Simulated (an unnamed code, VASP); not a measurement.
**C in VASP and in the unnamed code**

INCAR

```
ALGO = Normal
EDIFF = 1E-6
ENCUT = 520
ISIF = 2
ISMEAR = 0
LASPH = True
LCHARG = False
LREAL = False
LWAVE = False
NBANDS = 11
NELM = 60
PREC = Accurate
SIGMA = 0.05
```

KPOINTS

```
k-points
0
Gamma
  12 12 12
```

The input POSCAR:

```
C
1.0
    1.2280263465      0.7090013417      3.3470108394
   -1.2280263465      0.7090013417      3.3470108394
    0.0000000000     -1.4180026834      3.3470108394
C
2
Direct
    0.0809425386      0.1673136636      0.1989276896
    0.8360000000      0.8360000000      0.8360000000
```

Input for the unnamed code:

```yaml
crystal:
  lattice:
    - [1.2280263465, 0.7090013417, 3.3470108394]
    - [-1.2280263465, 0.7090013417, 3.3470108394]
    - [0.0, -1.4180026834, 3.3470108394]
  atoms:
    - { symbol: C, position: [0.0809425386, 0.1673136636, 0.1989276896] }
    - { symbol: C, position: [0.836, 0.836, 0.836] }
basis:
  ecutwfc: 420
kpoints:
  mp_grid: { grid: [12, 12, 12] }
hamiltonian:
  xc: lda
scf:
  occupations: { method: gaussian, width: 0.05 }
output:
  forces: true
  stress: true
  eigenvalues: true
```

Alike in both runs: task single point; functional LDA; k mesh 12 × 12 × 12; occupations gaussian, width 0.05 eV; no spin polarisation.

```csv
,VASP,unnamed code
version,VASP 6.6.1,unnamed code
potentials or method,"VASP PAW LDA potentials, release 64 (C)","scalar-relativistic, plane waves, PAW"
plane-wave cutoff (eV),520,420
valence electrons in the cell,8,8
```

```tsv
	VASP	unnamed code	unnamed code less VASP
gap on the k mesh at the Fermi level (eV)	0.23	0.23	-0.001
least direct gap on the mesh (eV)	0.23	0.23	-0.001
pressure (GPa)	2.6	2.0	-0.64
traceless stress, the component that is largest in VASP (GPa)	14.99	14.53	-0.455
rms of the force components (eV/Å)	4.175	4.182	+0.0073
```

LDA's correlation is that of Perdew and Zunger in VASP and of Perdew and Wang (1992) in the unnamed code. Atom by atom the forces differ by 0.011 eV/Å (rms over components).

Run times:

|  | VASP | unnamed code |
| --- | --- | --- |
| wall time | not given | 20 s |
| run on | 1 core | 1 thread |
| processor | Intel Xeon 6975P-C (Granite Rapids) | Intel Xeon at 2.5 GHz (Skylake/Cascade Lake) |
| launch command | `mpirun -np 1 vasp_std > vasp.out` | `dft run input.yaml --threads 1 --pin off --max-ram 2560MiB --backend cpu --events-out ev --progress --plain --runs-dir out` |

Each time is that of a single run on a shared host, so it is rough. A time includes anything else that the run computed. The unnamed code was a development build.
